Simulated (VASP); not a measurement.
# Si (Fd-3m) in VASP: relaxation of the atoms with PBE

Aim: the relaxation of the atoms of Si with PBE.

Everything below comes from runs of VASP 6.6.1. Logs are shortened: lines on timing, memory, paths and dates and some standing lists are left out, and cuts for length are marked.

## (1) The cell of the first run

The structure is cubic, space group Fd-3m (No. 227). The conventional cell has a = 5.427 Å, b = 5.427 Å, c = 5.427 Å, α = 90.00°, β = 90.00°, γ = 90.00°. Si (site symmetry -43m) has 4 Si at 2.35 Å within 3.1 Å.

## (2) Relaxation of the atoms, PBE

INCAR reads:

```
SYSTEM = Si
ALGO = Normal
EDIFF = 1E-7
EDIFFG = -0.02
ENCUT = 450
GGA = PE
GGA_COMPAT = .False.
IBRION = 2
ISIF = 2
ISMEAR = -1
LASPH = .True.
LCHARG = .False.
LREAL = .False.
LWAVE = .False.
NELM = 120
NELMIN = 4
NSW = 80
PREC = Accurate
SIGMA = 0.05
```

KPOINTS reads:

```
k-points
0
Gamma
  8 8 8
  0 0 0
```

POSCAR reads:

```
Si
1.0
    0.0000000000      2.7135600000      2.7135600000
    2.7135600000      0.0000000000      2.7135600000
    2.7135600000      2.7135600000      0.0000000000
Si
2
Direct
    0.7500000000      0.7500000000      0.7500000000
    0.5000000000      0.5000000000      0.5000000000
```

Potentials or basis: VASP PAW PBE potentials, release 64 (Si).

Run with:

```console
$ cat potpaw_PBE.64/Si/POTCAR > POTCAR
$ mpirun -np 1 vasp_std > vasp.out
```

OUTCAR:

```text
SYSTEM = Si
   EDIFF = 1E-7
   EDIFFG = -0.02
   ENCUT = 450
   GGA = PE
   IBRION = 2
   ISIF = 2
   ISMEAR = -1
   LASPH = .True.
   LREAL = .False.
   NELM = 120
   NELMIN = 4
   NSW = 80
   PREC = Accurate

 ion  position               nearest neighbor table
   1  0.750  0.750  0.750-   2 2.35   2 2.35   2 2.35   2 2.35
   2  0.500  0.500  0.500-   1 2.35   1 2.35   1 2.35   1 2.35

  LATTYP: Found a face centered cubic cell.
 ALAT       =     5.4271200000

  Lattice vectors:

 A1 = (   0.0000000000,   2.7135600000,   2.7135600000)
 A2 = (   2.7135600000,   0.0000000000,   2.7135600000)
 A3 = (   2.7135600000,   2.7135600000,   0.0000000000)

Analysis of symmetry for initial positions (statically):
=====================================================================
 Subroutine PRICEL returns:
 Original cell was already a primitive cell.

 Routine SETGRP: Setting up the symmetry group for a
 face centered cubic supercell.

 Subroutine GETGRP returns: Found 48 space group operations
 (whereof 24 operations were pure point group operations)
 out of a pool of 48 trial point group operations.

The static configuration has the point symmetry T_d .
 The point group associated with its full space group is O_h .

Analysis of symmetry for dynamics (positions and initial velocities):
=====================================================================
 Subroutine PRICEL returns:
 Original cell was already a primitive cell.

 Routine SETGRP: Setting up the symmetry group for a
 face centered cubic supercell.

 Subroutine GETGRP returns: Found 48 space group operations
 (whereof 24 operations were pure point group operations)
 out of a pool of 48 trial point group operations.

The dynamic configuration has the point symmetry T_d .
 The point group associated with its full space group is O_h .

 Subroutine INISYM returns: Found 48 space group operations
 (whereof 24 operations are pure point group operations),
 and found     1 'primitive' translations

----------------------------------------------------------------------------------------

                                     Primitive cell

  volume of cell :      39.9621

  direct lattice vectors                    reciprocal lattice vectors
     0.000000000  2.713560000  2.713560000    -0.184259792  0.184259792  0.184259792
     2.713560000  0.000000000  2.713560000     0.184259792 -0.184259792  0.184259792
     2.713560000  2.713560000  0.000000000     0.184259792  0.184259792 -0.184259792

  length of vectors
     3.837553354  3.837553354  3.837553354     0.319147321  0.319147321  0.319147321

  position of ions in fractional coordinates (direct lattice)
     0.750000000  0.750000000  0.750000000
     0.500000000  0.500000000  0.500000000

  ion indices of the primitive-cell ions
   primitive index   ion index
                 1           1
                 2           2

----------------------------------------------------------------------------------------

 KPOINTS: k-points

Automatic generation of k-mesh.
 Grid dimensions read from file:
 generate k-points for:    8    8    8

 Generating k-lattice:

  Cartesian coordinates                     Fractional coordinates (reciprocal lattice)
    -0.023032474  0.023032474  0.023032474     0.125000000  0.000000000  0.000000000
     0.023032474 -0.023032474  0.023032474     0.000000000  0.125000000  0.000000000
     0.023032474  0.023032474 -0.023032474     0.000000000  0.000000000  0.125000000

  Length of vectors
     0.039893415  0.039893415  0.039893415

  Shift w.r.t. Gamma in fractional coordinates (k-lattice)
     0.000000000  0.000000000  0.000000000

 Subroutine IBZKPT returns following result:
 ===========================================

 Found     29 irreducible k-points:

 Following reciprocal coordinates:
            Coordinates               Weight
  0.000000  0.000000  0.000000      1.000000
  0.125000  0.000000  0.000000      8.000000
  0.250000  0.000000  0.000000      8.000000
  0.375000  0.000000  0.000000      8.000000
  0.500000  0.000000  0.000000      4.000000
  0.125000  0.125000  0.000000      6.000000
[... 16 lines left out ...]
  0.500000  0.250000  0.125000     48.000000
 -0.375000  0.250000  0.125000     24.000000
 [... further k-points ...]
   k-points           NKPTS =     29   k-points in BZ     NKDIM =     29   number of bands    NBANDS=      8
   number of dos      NEDOS =    301   number of ions     NIONS =      2
   total plane-waves  NPLWV =  21952
   dimension x,y,z NGX =    28 NGY =   28 NGZ =   28
   dimension x,y,z NGXF=    56 NGYF=   56 NGZF=   56
   ions per type =               2
   NGX,Y,Z   is equivalent  to a cutoff of  12.13, 12.13, 12.13 a.u.
   NGXF,Y,Z  is equivalent  to a cutoff of  24.26, 24.26, 24.26 a.u.
 SYSTEM =  Si
   PREC   = accura    normal or accurate (medium, high low for compatibility)
   ISTART =      0    job   : 0-new  1-cont  2-samecut
   ICHARG =      2    charge: 1-file 2-atom 10-const
   ISPIN  =      1    spin polarized calculation?
   LNONCOLLINEAR =      F non collinear calculations
   LSORBIT =      F    spin-orbit coupling
   LASPH  =      T    aspherical Exc in radial PAW
   ENCUT  =  450.0 eV  33.07 Ry    5.75 a.u.   6.64  6.64  6.64*2*pi/ulx,y,z
   NELM   =    120;   NELMIN=  4; NELMDL= -5     # of ELM steps
   EDIFF  = 0.1E-06   stopping-criterion for ELM
   LREAL  =      F    real-space projection
   EDIFFG = -.2E-01   stopping-criterion for IOM
   NSW    =     80    number of steps for IOM
   IBRION =      2    ionic relax: 0-MD 1-quasi-New 2-CG
   NFREE  =      1    steps in history (QN), initial steepest desc. (CG)
   ISIF   =      2    stress and relaxation
   ISYM   =      2    0-nonsym 1-usesym 2-fastsym
   POTIM  = 0.5000    time-step for ionic-motion
   TEBEG  =    0.0;   TEEND  =   0.0 temperature during run
   PSTRESS=    0.0 pullay stress
   NELECT =       8.0000    total number of electrons
   NUPDOWN=      -1.0000    fix difference up-down
   EMIN   =  10.00;   EMAX   =-10.00  energy-range for DOS
   EFERMI =   0.00;   METHOD = LEGACY
   ISMEAR =    -1;   SIGMA  =   0.05  broadening in eV -4-tet -1-fermi 0-gaus
   EFERMI_NEDOS =   21; number of points for ismear=-14 and -15
   IALGO  =     38    algorithm
   IMIX   =      4    mixing-type and parameters
     AMIX     =   0.40;   BMIX     =  1.00
     AMIX_MAG =   1.60;   BMIX_MAG =  1.00
  volume/ion in A,a.u.               =      19.98       134.84
  Fermi-wavevector in a.u.,A,eV,Ry     =   0.957684  1.809760 12.478691  0.917158
  Thomas-Fermi vector in A             =   2.086724
   LORBIT       =      0    0 simple, 1 ext, 2 COOP (PROOUT), +10 PAW based schemes
   GGA     = PE    functional components
   LHFCALC =     F    Hartree Fock is set to
   AEXX    =    0.0000 exact exchange contribution
   IVDW    =     0    specifies the selected vdW correction
   LEPSILON=     F    determine dielectric tensor
   LRPA    =     F    only Hartree local field effects (RPA)
 conjugate gradient relaxation of ions
 non-spin polarized calculation
  energy-cutoff  :      450.00
  volume of cell :       39.96
 maximum number of plane-waves:       893
   NGX = 13   NGY = 13   NGZ = 13

 number of electron       8.0000001 magnetization

 Free energy of the ion-electron system (eV)
  ---------------------------------------------------
  ext. energy  EPLUGINS =         0.00000000
  ---------------------------------------------------
  free energy    TOTEN  =       -10.84000550 eV

  energy without entropy =      -10.83997637  energy(sigma->0) =      -10.83999094

 E-fermi :   6.1332     XC(G=0):  -9.4159

 val. band max:        5.8473676184   @ k =   0.0000   0.0000   0.0000
 cond. band min:       6.4601642671   @ k =   0.3750   0.3750   0.0000
 fundamental gap:      0.6127966487
 Fermi energy:         6.1331768507

 k-point     1 :       0.0000    0.0000    0.0000
  band No.  band energies     occupation
      1      -6.1239      2.00000
      2       5.8474      1.99344
      3       5.8474      1.99344
      4       5.8474      1.99344
      5       8.4133      0.00000
      6       8.4133      0.00000
      7       8.4133      0.00000
      8       9.2442      0.00000

 k-point     2 :       0.1250    0.0000    0.0000
  band No.  band energies     occupation
      1      -5.9194      2.00000
      2       4.2499      2.00000
      3       5.5583      1.99998
      4       5.5583      1.99998
      5       8.3579      0.00000
      6       8.8382      0.00000
      7       8.8382      0.00000
      8      10.5825      0.00000

 k-point     3 :       0.2500    0.0000    0.0000
  band No.  band energies     occupation
      1      -5.3227      2.00000
      2       1.9196      2.00000
      3       5.0876      2.00000
      4       5.0876      2.00000
      5       7.8861      0.00000
      6       9.3558      0.00000
      7       9.3558      0.00000
      8      12.7877      0.00000

 k-point     4 :       0.3750    0.0000    0.0000
  band No.  band energies     occupation
      1      -4.4272      2.00000
      2      -0.1033      2.00000
      3       4.7606      2.00000
      4       4.7606      2.00000
      5       7.5227      0.00000
      6       9.2985      0.00000
      7       9.2985      0.00000
      8      13.7362      0.00000

 k-point     5 :       0.5000    0.0000    0.0000
  band No.  band energies     occupation
      1      -3.7875      2.00000
      2      -1.1278      2.00000
      3       4.6488      2.00000
      4       4.6488      2.00000
      5       7.3947      0.00000
      6       9.1865      0.00000
      7       9.1865      0.00000
      8      13.5793      0.00000
[... 177 lines left out ...]
 k-point    22 :       0.3750    0.2500    0.1250
  band No.  band energies     occupation
      1      -4.7921      2.00000
      2       1.5594      2.00000
      3       3.1314      2.00000
      4       4.4192      2.00000
      5       8.2965      0.00000
      6       9.7597      0.00000
      7      10.0398      0.00000
      8      11.3555      0.00000

 k-point    23 :       0.5000    0.2500    0.1250
  band No.  band energies     occupation
      1      -3.9020      2.00000
      2       0.0046      2.00000
      3       2.5235      2.00000
      4       3.9167      2.00000
      5       8.7268      0.00000
      6       9.4047      0.00000
      7      10.8714      0.00000
      8      11.7893      0.00000

 k-point    24 :      -0.3750    0.2500    0.1250
  band No.  band energies     occupation
      1      -3.2479      2.00000
      2      -0.9427      2.00000
      3       2.3950      2.00000
      4       3.6865      2.00000
      5       8.9205      0.00000
      6       8.9779      0.00000
      7      11.7653      0.00000
      8      12.9695      0.00000

 [... further k-points ...]

------------------------ aborting loop because EDIFF is reached ----------------------------------------

  FORCE on cell =-STRESS in cart. coord.  units (eV):
  Direction    XX          YY          ZZ          XY          YZ          ZX
  --------------------------------------------------------------------------------------
  -------------------------------------------------------------------------------------
  Total        0.5341779      0.5341779      0.5341779     -0.0000000      0.0000000     -0.0000000
  in kB       21.4164879     21.4164879     21.4164879     -0.0000000      0.0000000     -0.0000000
  external PRESSURE =      21.4164879 kB  Pullay stress =       0.0000000 kB

 VOLUME and BASIS-vectors are now :
 -----------------------------------------------------------------------------
  energy-cutoff  :      450.00
  volume of cell :       39.96
      direct lattice vectors                 reciprocal lattice vectors
     0.000000000  2.713560000  2.713560000    -0.184259792  0.184259792  0.184259792
     2.713560000  0.000000000  2.713560000     0.184259792 -0.184259792  0.184259792
     2.713560000  2.713560000  0.000000000     0.184259792  0.184259792 -0.184259792

 POSITION                                       TOTAL-FORCE (eV/Angst)
 -----------------------------------------------------------------------------------
      4.07034      4.07034      4.07034         0.000000      0.000000      0.000000
      2.71356      2.71356      2.71356        -0.000000     -0.000000     -0.000000
 -----------------------------------------------------------------------------------
    total drift:                                0.000000      0.000000     -0.000000

  FREE ENERGIE OF THE ION-ELECTRON SYSTEM (eV)
  ---------------------------------------------------
  free  energy   TOTEN  =       -10.8400055029 eV

  energy  without entropy=      -10.8399763725  energy(sigma->0) =      -10.83999094

 reached required accuracy - stopping structural energy minimisation
```

It used 8.6 s of CPU time on 1 thread of Intel(R) Xeon(R) Processor (Emerald Rapids) (shared host).

Results:

| Property | Result |
| --- | --- |
| Free energy | -10.8400 eV |
| Pressure after relaxing | 2.1 GPa |
| Band gap on the k mesh | 0.61 eV (least direct gap 2.57 eV) |

Final structure:
```
Si
1.0
     0.00000    2.71356    2.71356
     2.71356    0.00000    2.71356
     2.71356    2.71356    0.00000
Si
2
Direct
  0.75000 0.75000 0.75000
  0.50000 0.50000 0.50000
```

Levels at points of the mesh, in eV from the valence-band top:
```
           k point  band 1  band 2  band 3  band 4  band 5  band 6  band 7  band 8
(0.00, 0.00, 0.00)  -11.97    0.00    0.00    0.00    2.57    2.57    2.57    3.40
(0.50, 0.00, 0.00)   -9.63   -6.98   -1.20   -1.20    1.55    3.34    3.34    7.73
(0.50, 0.50, 0.00)   -7.82   -7.82   -2.85   -2.85    0.71    0.71   10.13   10.13
```

Caveat: the relaxation stopped at its first step, so nothing moved.
